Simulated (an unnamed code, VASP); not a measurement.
Two plane-wave programs on Li

File POSCAR:

```
Li
1.0
    3.0139633344      0.0000000000      0.0000000000
   -1.5069816672      2.6101688137      0.0000000000
    0.0000000000      0.0000000000      9.8216139063
Li
4
Direct
    1.0000000000      1.0000000000      1.0000000000
    1.0000000000      1.0000000000      0.5000000000
    0.3333333333      0.6666666667      0.2500000000
    0.6666666667      0.3333333333      0.7500000000
```

INCAR.step1

```
SYSTEM = Li
PREC = Accurate
ENCUT = 830
ISMEAR = -1
SIGMA = 0.1
LREAL = .False.
LASPH = .True.
NELM = 120
NBANDS = 14
GGA = PE
ALGO = Normal
EDIFF = 1E-5
LWAVE = .True.
LCHARG = .False.
GGA_COMPAT = .False.
```

File INCAR.step2:

```
SYSTEM = Li
PREC = Accurate
ENCUT = 830
EDIFF = 1E-6
ISMEAR = -1
SIGMA = 0.1
LREAL = .False.
LASPH = .True.
NELM = 120
ALGO = Normal
ISIF = 2
LWAVE = .False.
LCHARG = .True.
METAGGA = R2SCAN
LMIXTAU = .True.
LELF = .True.
LVHAR = .True.
NBANDS = 14
ISTART = 1
GGA_COMPAT = .False.
```

KPOINTS

```
regular mesh
0
Gamma
  13 13 4
  0 0 0
```

Input for the unnamed code:

```yaml
crystal:
  lattice:
    - [3.0139633344, 0.0, 0.0]
    - [-1.5069816672, 2.6101688137, 0.0]
    - [0.0, 0.0, 9.8216139063]
  atoms:
    - { symbol: Li, position: [1.0, 1.0, 1.0] }
    - { symbol: Li, position: [1.0, 1.0, 0.5] }
    - { symbol: Li, position: [0.3333333333, 0.6666666667, 0.25] }
    - { symbol: Li, position: [0.6666666667, 0.3333333333, 0.75] }
hamiltonian:
  xc: r2scan
  pseudopotentials:
    kind: paw
    paw:
      Li: "pseudopotentials/Li.paw"
basis:
  ecutwfc: 500
  fft_grid_basis: typed
kpoints:
  mp_grid: { grid: [13, 13, 4], shift: [0, 0, 0] }
magnetization:
  spin_polarized: false
scf:
  occupations: { method: fermi_dirac, width: 0.1 }
  lower_state_search: "off"
output:
  stress: true
  write_density: true
  write_potential: true
  elf: true
  volumetric_format: npy
```

Alike in both runs: task single point; functional r2SCAN; k mesh 13 × 13 × 4; occupations fermi-dirac, width 0.1 eV; no spin polarisation.

|  | VASP | unnamed code |
| --- | --- | --- |
| version | VASP 6.6.1 | unnamed code |
| potentials or method | VASP PAW PBE potentials, release 64 (Li_sv) | plane waves (500 eV) with PAW, scalar-relativistic |
| plane-wave cutoff (eV) | 830 | 500 |
| valence electrons in the cell | 12 | 12 |

|  | VASP | unnamed code | unnamed code less VASP |
| --- | --- | --- | --- |
| pressure (GPa) | 0.9 | 1.2 | +0.37 |
| traceless stress, the component that is largest in VASP (GPa) | 0.14 | 0.09 | -0.054 |

VASP's potentials were made for PBE, not for r2SCAN.

How long it took:

- unnamed code: 12 s of wall time on 1 thread of an Intel Xeon Platinum 8259CL (Skylake/Cascade Lake), started by `dft run input.yaml --threads 1 --pin off --max-ram 3584MiB --backend cpu --events-out ev --progress --plain --runs-dir out`.

Each run was timed once on a host shared with other jobs, which can slow it. A time includes anything else that the run computed. The unnamed code was a development build. These times show the scale of the cost.
